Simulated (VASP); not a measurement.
# AlV2N3 (R32) in VASP: further runs

Runs on AlV2N3. Level: PBE. Tasks: single point.

All numbers are computed with VASP 6.6.1; they aren't measurements. Logs are shortened: lines on timing, memory, paths and dates and some standing lists are left out, and cuts for length are marked.

**1. The cell of the first run**

Symmetry: R32, No. 155, trigonal system. The conventional cell has a = 4.819 Å, b = 4.819 Å, c = 7.889 Å, α = 90.00°, β = 90.00°, γ = 120.00°. Al (site symmetry 32) has 6 N at 2.08 Å and 8 V at 2.67 to 2.78 Å within 2.8 Å. V (site symmetry 3) has 6 N at 2.05 to 2.10 Å and 4 V at 2.56 to 2.78 Å and 4 Al at 2.67 to 2.78 Å within 2.8 Å. N (site symmetry 2) has 4 V at 2.05 to 2.10 Å and 2 Al at 2.08 Å and 8 N at 2.63 to 2.79 Å within 2.8 Å.

**2. Single point, PBE, collinear spin, ferromagnetic start**

Contents of INCAR:

```
SYSTEM = AlV2N3
PREC     = Accurate       ! precision mode
ENCUT    = 600            ! plane-wave cutoff, eV
EDIFF    = 1E-6           ! SCF threshold, eV
ISMEAR   = 0              ! smearing method
SIGMA    = 0.1            ! smearing width, eV
LREAL    = .FALSE.        ! projectors in reciprocal space
LASPH    = .TRUE.         ! aspherical terms in the spheres
NELM     = 200            ! most SCF steps
ALGO     = Normal         ! electronic algorithm
ISIF     = 2              ! what is computed and relaxed
LWAVE    = .FALSE.        ! write WAVECAR
LCHARG   = .FALSE.        ! write CHGCAR
ISPIN    = 2              ! spin polarisation
MAGMOM   = 0 -2 -2 0 0 0  ! initial moments
LORBIT   = 11             ! projections on sites
LMAXMIX  = 4              ! l up to which the mixer works
GGA      = PE             ! functional
NBANDS   = 35             ! bands
GGA_COMPAT= .FALSE.
```

Contents of KPOINTS:

```
Automatic mesh
0
G
  6 6 6
  0 0 0
```

Contents of POSCAR:

```
AlV2N3
1.0
    2.4092674416      1.3909912045      2.6296043008
   -2.4092674416      1.3909912045      2.6296043008
    0.0000000000     -2.7819824134      2.6296042984
Al V N
1 2 3
Direct
    0.5000000000      0.5000000000      0.5000000000
    0.8379066090      0.8379066090      0.8379066090
    0.1620933910      0.1620933910      0.1620933910
    0.0000000000      0.3321312983      0.6678687017
    0.3321312983      0.6678687017      0.0000000000
    0.6678687017      0.0000000000      0.3321312983
```

Potentials or basis: VASP PAW PBE potentials, release 64 (Al, V_sv, N).

Run with:

```
> cat potpaw_PBE.64/Al/POTCAR potpaw_PBE.64/V_sv/POTCAR potpaw_PBE.64/N/POTCAR > POTCAR
> mpirun -np 1 vasp_std > vasp.out
```

OUTCAR:

```text
SYSTEM = AlV2N3
   PREC = Accurate
   ENCUT = 600
   EDIFF = 1E-6
   ISMEAR = 0
   LREAL = .FALSE.
   LASPH = .TRUE.
   NELM = 200
   ISIF = 2
   ISPIN = 2
   LORBIT = 11
   GGA = PE

 ion  position               nearest neighbor table
   1  0.500  0.500  0.500-   5 2.08   5 2.08   4 2.08   6 2.08   6 2.08   4 2.08   2 2.67   3 2.67
                             2 2.78   3 2.78   2 2.78   3 2.78   2 2.78   3 2.78
   2  0.838  0.838  0.838-   6 2.05   5 2.05   4 2.05   6 2.10   4 2.10   5 2.10   3 2.56   1 2.67
                             1 2.78   1 2.78   1 2.78   3 2.78   3 2.78   3 2.78
   3  0.162  0.162  0.162-   4 2.05   5 2.05   6 2.05   4 2.10   6 2.10   5 2.10   2 2.56   1 2.67
                             1 2.78   1 2.78   1 2.78   2 2.78   2 2.78   2 2.78
   4  0.000  0.332  0.668-   3 2.05   2 2.05   1 2.08   1 2.08   3 2.10   2 2.10
   5  0.332  0.668  0.000-   2 2.05   3 2.05   1 2.08   1 2.08   2 2.10   3 2.10
   6  0.668  0.000  0.332-   2 2.05   3 2.05   1 2.08   1 2.08   2 2.10   3 2.10

  LATTYP: Found a trigonal (rhomboedric) cell.
 ALAT       =     3.8280863254
 COS(alpha) =     0.2077968345

  Lattice vectors:

 A1 = (   2.4092674416,   1.3909912045,   2.6296043008)
 A2 = (  -2.4092674416,   1.3909912045,   2.6296043008)
 A3 = (   0.0000000000,  -2.7819824134,   2.6296042984)

Analysis of symmetry for initial positions (statically):
=====================================================================
 Subroutine PRICEL returns:
 Original cell was already a primitive cell.

 Routine SETGRP: Setting up the symmetry group for a
 trigonal (rhombohedral) supercell.

 Subroutine GETGRP returns: Found  6 space group operations
 (whereof  6 operations were pure point group operations)
 out of a pool of 12 trial point group operations.

The static configuration has the point symmetry D_3 .

Analysis of symmetry for dynamics (positions and initial velocities):
=====================================================================
 Subroutine PRICEL returns:
 Original cell was already a primitive cell.

 Routine SETGRP: Setting up the symmetry group for a
 trigonal (rhombohedral) supercell.

 Subroutine GETGRP returns: Found  6 space group operations
 (whereof  6 operations were pure point group operations)
 out of a pool of 12 trial point group operations.

The dynamic configuration has the point symmetry D_3 .

Analysis of structural, dynamic, and magnetic symmetry:
=====================================================================
 Subroutine PRICEL returns:
 Original cell was already a primitive cell.

 Routine SETGRP: Setting up the symmetry group for a
 trigonal (rhombohedral) supercell.

 Subroutine GETGRP returns: Found  6 space group operations
 (whereof  6 operations were pure point group operations)
 out of a pool of 12 trial point group operations.

The overall configuration has the point symmetry D_3 .

 Subroutine INISYM returns: Found  6 space group operations
 (whereof  6 operations are pure point group operations),
 and found     1 'primitive' translations

----------------------------------------------------------------------------------------

                                     Primitive cell

  volume of cell :      52.8751

  direct lattice vectors                    reciprocal lattice vectors
     2.409267442  1.390991204  2.629604301     0.207531962  0.119818634  0.126761784
    -2.409267442  1.390991204  2.629604301    -0.207531962  0.119818634  0.126761784
     0.000000000 -2.781982413  2.629604298     0.000000000 -0.239637269  0.126761784

  length of vectors
     3.828086325  3.828086325  3.828086325     0.271098821  0.271098821  0.271098821

  position of ions in fractional coordinates (direct lattice)
     0.500000000  0.500000000  0.500000000
     0.837906609  0.837906609  0.837906609
     0.162093391  0.162093391  0.162093391
     0.000000000  0.332131298  0.667868702
     0.332131298  0.667868702  0.000000000
     0.667868702  0.000000000  0.332131298

  ion indices of the primitive-cell ions
   primitive index   ion index
                 1           1
                 2           2
                 3           3
                 4           4
                 5           5
                 6           6

[... 27 lines left out ...]
            Coordinates               Weight
  0.000000  0.000000  0.000000      1.000000
  0.166667  0.000000 -0.000000      6.000000
  0.333333  0.000000 -0.000000      6.000000
  0.500000  0.000000  0.000000      3.000000
  0.166667  0.166667 -0.000000      6.000000
  0.333333  0.166667  0.000000     12.000000
[... 16 lines left out ...]
  0.500000  0.500000  0.166667      6.000000
 -0.333333  0.500000  0.166667     12.000000
 [... further k-points ...]
   k-points           NKPTS =     32   k-points in BZ     NKDIM =     32   number of bands    NBANDS=     35
   number of dos      NEDOS =    301   number of ions     NIONS =      6
   total plane-waves  NPLWV =  32768
   dimension x,y,z NGX =    32 NGY =   32 NGZ =   32
   dimension x,y,z NGXF=    64 NGYF=   64 NGZF=   64
   ions per type =               1   2   3
   NGX,Y,Z   is equivalent  to a cutoff of  13.90, 13.90, 13.90 a.u.
   NGXF,Y,Z  is equivalent  to a cutoff of  27.79, 27.79, 27.79 a.u.
 SYSTEM =  AlV2N3
   PREC   = accura    normal or accurate (medium, high low for compatibility)
   ISTART =      0    job   : 0-new  1-cont  2-samecut
   ICHARG =      2    charge: 1-file 2-atom 10-const
   ISPIN  =      2    spin polarized calculation?
   LNONCOLLINEAR =      F non collinear calculations
   LSORBIT =      F    spin-orbit coupling
   LASPH  =      T    aspherical Exc in radial PAW
   ENCUT  =  600.0 eV  44.10 Ry    6.64 a.u.   7.65  7.65  7.65*2*pi/ulx,y,z
   NELM   =    200;   NELMIN=  2; NELMDL= -5     # of ELM steps
   EDIFF  = 0.1E-05   stopping-criterion for ELM
   LREAL  =      F    real-space projection
[... 7 lines left out ...]
   TEBEG  =    0.0;   TEEND  =   0.0 temperature during run
   PSTRESS=    0.0 pullay stress
   NELECT =      44.0000    total number of electrons
   NUPDOWN=      -1.0000    fix difference up-down
   EMIN   =  10.00;   EMAX   =-10.00  energy-range for DOS
   EFERMI =   0.00;   METHOD = LEGACY
   ISMEAR =     0;   SIGMA  =   0.10  broadening in eV -4-tet -1-fermi 0-gaus
   EFERMI_NEDOS =   21; number of points for ismear=-14 and -15
   IALGO  =     38    algorithm
   IMIX   =      4    mixing-type and parameters
     AMIX     =   0.40;   BMIX     =  1.00
     AMIX_MAG =   1.60;   BMIX_MAG =  1.00
  volume/ion in A,a.u.               =       8.81        59.47
  Fermi-wavevector in a.u.,A,eV,Ry     =   1.539839  2.909874 32.260839  2.371105
  Thomas-Fermi vector in A             =   2.646011
   LORBIT       =     11    0 simple, 1 ext, 2 COOP (PROOUT), +10 PAW based schemes
   GGA     = PE    functional components
   LHFCALC =     F    Hartree Fock is set to
   AEXX    =    0.0000 exact exchange contribution
   IVDW    =     0    specifies the selected vdW correction
   LEPSILON=     F    determine dielectric tensor
   LRPA    =     F    only Hartree local field effects (RPA)
 spin polarized calculation
 Gauss-broadening in eV      SIGMA  =   0.10
  energy-cutoff  :      600.00
  volume of cell :       52.88
 maximum number of plane-waves:      1781
 NGX is ok and might be reduce to    32

 number of electron      43.9999994 magnetization      -0.0034614

 Free energy of the ion-electron system (eV)
  ---------------------------------------------------
  ext. energy  EPLUGINS =         0.00000000
  ---------------------------------------------------
  free energy    TOTEN  =       -51.50771434 eV

  energy without entropy =      -51.48473664  energy(sigma->0) =      -51.49622549

 E-fermi :  10.7521     XC(G=0): -13.0522

 val. band max:       10.7496842100   @ k =  -0.3333  -0.3333   0.1667
 cond. band min:      10.7678157402   @ k =   0.5000   0.3333  -0.0000
 fundamental gap:      0.0181315302
 Fermi energy:        10.7520627187

 spin component 1

 k-point     1 :       0.0000    0.0000    0.0000
  band No.  band energies     occupation
      1     -53.9349      1.00000
      2     -53.8212      1.00000
      3     -27.9403      1.00000
      4     -27.8438      1.00000
      5     -27.8438      1.00000
      6     -27.6543      1.00000
[... 877 lines left out ...]
     33      19.0064      0.00000
     34      21.3506      0.00000

 [... further k-points ...]

 spin component 2

 k-point     1 :       0.0000    0.0000    0.0000
  band No.  band energies     occupation
      1     -53.9363      1.00000
      2     -53.8227      1.00000
      3     -27.9414      1.00000
      4     -27.8455      1.00000
      5     -27.8455      1.00000
      6     -27.6559      1.00000
[... 877 lines left out ...]
     33      19.0056      0.00000
     34      21.3498      0.00000

 [... further k-points ...]

 [bands above 34 left out]

------------------------ aborting loop because EDIFF is reached ----------------------------------------

  FORCE on cell =-STRESS in cart. coord.  units (eV):
  Direction    XX          YY          ZZ          XY          YZ          ZX
  --------------------------------------------------------------------------------------
  -------------------------------------------------------------------------------------
  Total        0.0861921      0.0861921     -0.0544574      0.0000000      0.0000000      0.0000000
  in kB        2.6117234      2.6117234     -1.6501232      0.0000000      0.0000000      0.0000000
  external PRESSURE =       1.1911079 kB  Pullay stress =       0.0000000 kB

 VOLUME and BASIS-vectors are now :
 -----------------------------------------------------------------------------
  energy-cutoff  :      600.00
  volume of cell :       52.88
      direct lattice vectors                 reciprocal lattice vectors
     2.409267442  1.390991204  2.629604301     0.207531962  0.119818634  0.126761784
    -2.409267442  1.390991204  2.629604301    -0.207531962  0.119818634  0.126761784
     0.000000000 -2.781982413  2.629604298     0.000000000 -0.239637269  0.126761784

 POSITION                                       TOTAL-FORCE (eV/Angst)
 -----------------------------------------------------------------------------------
      0.00000     -0.00000      3.94441        -0.000000     -0.000000     -0.000000
      0.00000     -0.00000      6.61009        -0.000000     -0.000000      0.133481
      0.00000     -0.00000      1.27872        -0.000000      0.000000     -0.133481
     -0.80019     -1.39601      2.62960         0.003192     -0.005528     -0.000000
     -0.80888      1.39099      2.62960        -0.006383     -0.000000     -0.000000
      1.60907      0.00502      2.62960         0.003192      0.005528      0.000000
 -----------------------------------------------------------------------------------
    total drift:                               -0.000000     -0.000000      0.000000

  FREE ENERGIE OF THE ION-ELECTRON SYSTEM (eV)
  ---------------------------------------------------
  free  energy   TOTEN  =       -51.5077143439 eV

  energy  without entropy=      -51.4847366417  energy(sigma->0) =      -51.49622549

 total charge

# of ion       s       p       d       tot
------------------------------------------
    1        0.320   0.390   0.000   0.711
    2        2.267   6.294   3.152  11.714
    3        2.267   6.294   3.152  11.714
    4        1.242   2.496   0.000   3.739
    5        1.242   2.496   0.000   3.739
    6        1.242   2.496   0.000   3.739
--------------------------------------------------
tot          8.583  20.468   6.305  35.356

 magnetization (x)

# of ion       s       p       d       tot
------------------------------------------
    1       -0.000  -0.000   0.000  -0.000
    2       -0.000  -0.000  -0.001  -0.001
    3       -0.000  -0.000  -0.001  -0.001
    4        0.000   0.000   0.000   0.000
    5        0.000   0.000   0.000   0.000
    6        0.000   0.000   0.000   0.000
--------------------------------------------------
tot         -0.000  -0.000  -0.003  -0.003
```

It took 1.9 min on 1 thread of Oxide Virtual Turin-like, shared host; peak memory 0.24 GiB.

What came out:

- Free energy: -51.5077 eV
- Pressure: 0.1 GPa
- Largest force: 0.133 eV/Å
- Band gap on the k mesh: zero (filled and empty bands overlap)
- Net moment: 0.00 μB per cell
- Valence electrons inside the program's atomic spheres: Al 0.71; V 11.71; N 3.74

Forces on the atoms (eV/Å):
```
Al   0.000  0.000  0.000
V    0.000  0.000  0.133
V    0.000  0.000 -0.133
N    0.003 -0.006  0.000
N   -0.006  0.000  0.000
N    0.003  0.006  0.000
```

Levels at points of the mesh, in eV from the Fermi level:
Spin up:
```csv
k point,band 20,band 21,band 22,band 23,band 24,band 25
"(0.00, 0.00, 0.00)",-1.71,-1.58,0.79,0.79,2.13,2.33
"(0.50, 0.00, 0.00)",-2.95,-0.95,-0.19,0.19,1.50,1.89
"(0.50, 0.50, 0.00)",-2.34,-1.72,-0.37,0.18,1.39,1.70
"(0.50, 0.50, 0.50)",-2.09,-0.18,-0.18,1.22,1.59,1.59
```
Spin down:
| k point | band 20 | band 21 | band 22 | band 23 | band 24 | band 25 |
| --- | --- | --- | --- | --- | --- | --- |
| (0.00, 0.00, 0.00) | -1.71 | -1.58 | 0.78 | 0.78 | 2.13 | 2.33 |
| (0.50, 0.00, 0.00) | -2.95 | -0.96 | -0.20 | 0.19 | 1.50 | 1.88 |
| (0.50, 0.50, 0.00) | -2.34 | -1.73 | -0.37 | 0.18 | 1.39 | 1.69 |
| (0.50, 0.50, 0.50) | -2.09 | -0.18 | -0.18 | 1.22 | 1.59 | 1.59 |

Caveat: the moments typed at the start vanished in this run. With open d or f shells a metallic result of PBE can be an artefact of self-interaction; +U or a hybrid may open a gap.

[end of part 1 of 2]
